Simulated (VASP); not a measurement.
Here is a VASP 6.6.1 calculation.

The input INCAR:

```
PREC = Accurate
ENCUT = 400
EDIFF = 1E-6
ISMEAR = 0
SIGMA = 0.05
LREAL = F
LASPH = T
NELM = 120
ALGO = Normal
ISIF = 2
LWAVE = F
LCHARG = F
LDIPOL = T
IDIPOL = 3
DIPOL = 0.5 0.5 0.376
GGA = PE
IVDW = 12
NBANDS = 31
GGA_COMPAT = F
NELMDL = -8
```

KPOINTS

```
Automatic mesh
0
Gamma
  9 9 1
```

POSCAR

```
PtS2
1.0
    3.5412330581      0.0000000000      0.0000000000
   -1.7706165290      3.0667977890      0.0000000000
    0.0000000000      0.0000000000     22.4677902592
Pt S
2 4
Direct
    0.0000000000      0.0000000000      0.2555635200
   -0.3333333333      0.3333333333      0.4969711113
    0.3333333333      0.6666666667      0.3108403207
    0.6666666667      0.3333333333      0.2002867193
    0.0000000000      1.0000000000      0.5522479121
    0.3333333333      0.6666666667      0.4416943106
```

Potentials or basis: VASP PAW PBE potentials, release 64 (Pt, S).

The run is started by

```sh
$ cat potpaw_PBE.64/Pt/POTCAR potpaw_PBE.64/S/POTCAR > POTCAR
$ mpirun -np 1 vasp_std > vasp.out
```

Question: Predict the band gap on the k mesh.

Answer: 0.81 eV (least direct gap 0.99 eV).

Question: Estimate the largest force.

Answer: 0.542 eV/Å.

Forces on the atoms (eV/Å):
```
Pt   0.000  0.000 -0.064
Pt   0.000  0.000  0.064
S    0.000  0.000 -0.542
S    0.000  0.000  0.036
S    0.000  0.000 -0.036
S    0.000  0.000  0.542
```

Caveat: spin-orbit coupling is left out, which moves the levels of the heavy elements.

The PBE+D3(BJ) single point behind this (6 atoms in its input) took 2.5 min of wall time on one MPI rank of Intel Xeon 8481C. The host was shared with other jobs, which can slow a run.
